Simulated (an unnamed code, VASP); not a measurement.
One calculation of Mo, two programs

The input INCAR:

```
PREC = Accurate ; ENCUT = 520
EDIFF = 1E-7 ; ISMEAR = 0
SIGMA = 0.1 ; LREAL = F
LASPH = T ; NELM = 80
ALGO = Normal ; ISIF = 2
LWAVE = F ; LCHARG = F
GGA = CA ; NBANDS = 13
```

Contents of KPOINTS:

```
Automatic mesh
0
Gamma
  8 8 8
```

POSCAR

```
Mo
1.0
   -1.5838089700      1.5838089700      1.5838089700
    1.5838089700     -1.5838089700      1.5838089700
    1.5838089700      1.5838089700     -1.5838089700
Mo
1
Direct
    0.0000000000      0.0000000000      0.0000000000
```

Input for the unnamed code:

```yaml
crystal:
  lattice:
    - [-1.58380897, 1.58380897, 1.58380897]
    - [1.58380897, -1.58380897, 1.58380897]
    - [1.58380897, 1.58380897, -1.58380897]
  atoms:
    - { symbol: Mo, position: [0.0, 0.0, 0.0] }
basis:
  ecutwfc: 420
kpoints:
  mp_grid: { grid: [8, 8, 8] }
hamiltonian:
  xc: lda
  pseudopotentials: { kind: paw, paw: { folder: soft_1 } }
scf:
  occupations: { method: gaussian, width: 0.1 }
output:
  forces: true
  stress: true
  eigenvalues: true
```

Alike in both runs: task single point; functional LDA; k mesh 8 × 8 × 8; occupations gaussian, width 0.1 eV; no spin polarisation.

|  | VASP | unnamed code |
| --- | --- | --- |
| version | VASP 6.6.1 | unnamed code |
| potentials or method | VASP PAW LDA potentials, release 64 (Mo_sv), cutoff 520 eV | scalar-relativistic, plane waves, PAW |
| valence electrons in the cell | 14 | 14 |

|  | VASP | unnamed code | unnamed code less VASP |
| --- | --- | --- | --- |
| gap on the k mesh at the Fermi level (eV) | none | none | - |
| pressure (GPa) | -12.5 | -13.4 | -0.94 |

LDA's correlation is that of Perdew and Zunger in VASP and of Perdew and Wang (1992) in the unnamed code. A gap of «none» marks a metal or a gap that the smearing closes.

Time and hardware:

|  | unnamed code | VASP |
| --- | --- | --- |
| wall time | 0.84 s | not given |
| run on | 3 threads | 1 core |
| processor | Intel Xeon at 2.6 GHz (Ice Lake) | Intel Xeon 8259CL |
| launch command | `dft run input.yaml --threads 3 --pin off --max-ram 6144MiB --backend cpu --events-out ev --progress --plain --runs-dir out` | `mpirun -np 1 vasp_std > vasp.out` |

Each time is that of a single run on a host shared with other jobs, which can slow it. A time includes anything else that the run computed. The unnamed code was a development build.
